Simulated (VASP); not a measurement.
Input of a VASP 6.6.1 run:

Contents of INCAR:

```
SYSTEM = SiRu5
PREC     = Accurate       ! precision mode
ENCUT    = 520            ! plane-wave cutoff, eV
EDIFF    = 1E-6           ! SCF threshold, eV
ISMEAR   = 0              ! smearing method
SIGMA    = 0.1            ! smearing width, eV
LREAL    = .False.        ! projectors in reciprocal space
LASPH    = .True.         ! aspherical terms in the spheres
NELM     = 100            ! most SCF steps
ALGO     = Normal         ! electronic algorithm
ISIF     = 2              ! what is computed and relaxed
LWAVE    = .False.        ! write WAVECAR
LCHARG   = .False.        ! write CHGCAR
LDIPOL   = .True.       
IDIPOL   = 3            
DIPOL    = 0.5 0.5 0.386
GGA      = CA             ! functional
IBRION   = 2              ! ionic algorithm
NSW      = 36             ! ionic steps
EDIFFG   = -0.025         ! ionic threshold
```

File KPOINTS:

```
Automatic mesh
0
Gamma
  12 12 1
  0 0 0
```

The input POSCAR:

```
SiRu5
1.0
    2.6740588505      0.0000000000      0.0000000000
   -1.3370294252      2.3158028957      0.0000000000
    0.0000000000      0.0000000000     23.8999247755
Ru Si
5 1
Selective dynamics
Direct
    0.6666666667      0.3333333333      0.1673645435  F F F
    0.3333333333      0.6666666667      0.2557907839  F F F
    0.6666666667      0.3333333333      0.3443582822  F F F
    0.3333333333      0.6666666667      0.4334512798  F F F
    0.6666666667      0.3333333333      0.5188269374  F F F
    1.3333333333      0.6666666667      0.5952189455  F F T
```

Potentials or basis: VASP PAW LDA potentials, release 64 (Ru_pv, Si).

Run with:

```console
$ cat potpaw_LDA.64/Ru_pv/POTCAR potpaw_LDA.64/Si/POTCAR > POTCAR
$ mpirun -np 1 vasp_std > vasp.out
```

**Question.** Estimate the band gap on the k mesh.

**Answer.** Zero (bands 37 and 38 overlap by 2.54 eV).

**Question.** What does it give for the energy gained by relaxing?

**Answer.** 27.4 meV/atom.

Step by step:
```csv
step,energy change (eV),largest force on free atoms (eV/Å),pressure (GPa)
1,0.0000,1.8556,1.95
2,-0.1207,0.8755,0.51
3,-0.1644,0.0097,-0.83
```

Timing: the LDA relaxation behind this (6 atoms in its input) took 10 min of wall time on one MPI rank of Intel Xeon Platinum 8259CL (Skylake/Cascade Lake). The host was shared with other jobs, which can slow a run.
